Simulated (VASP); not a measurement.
A run of VASP 6.6.1 is set up as follows.

The input INCAR:

```
PREC = Accurate
ENCUT = 520
EDIFF = 1E-6
ISMEAR = 0
SIGMA = 0.2
LREAL = False
LASPH = True
NELM = 100
ALGO = Fast
ISIF = 2
LWAVE = False
LCHARG = True
GGA = PE
LELF = True
LVHAR = True
NBANDS = 29
```

KPOINTS

```
regular mesh
0
Gamma
  8 8 4
```

The input POSCAR:

```
InOs
1.0
   -1.5069828785      2.6101709118      0.0000000000
    0.0000000000     -1.7401139412      4.4223679834
    4.5209486356      2.6101709118      0.0000000000
In Os
2 2
Direct
    0.5000000000      0.0000000000      0.5000000000
    0.0000000000      0.0000000000      0.0000000000
    0.7500000000      0.5000000000      0.2500000000
    0.2500000000      0.5000000000      0.7500000000
```

Potentials or basis: VASP PAW PBE potentials, release 64 (In_d, Os).

Run with:

```sh
$ cat potpaw_PBE.64/In_d/POTCAR potpaw_PBE.64/Os/POTCAR > POTCAR
$ mpirun -np 1 vasp_std > vasp.out
```

Question: What does it give for the pressure?

Answer: 0.0 GPa.

Question: What does it give for the band gap on the k mesh?

Answer: Zero (bands 21 and 22 overlap by 1.22 eV).

Stress tensor (GPa, compression positive):
```
 0.18  0.30 -0.04
 0.30 -0.16 -0.03
-0.04 -0.03  0.04
```

Caveat: spin-orbit coupling is left out, which moves the levels of the heavy elements.

Timing: the PBE single point behind this (4 atoms in its input) took 61 s of wall time on one MPI rank of Intel Xeon 6975P-C (Granite Rapids). The host was shared, so the time is rough.
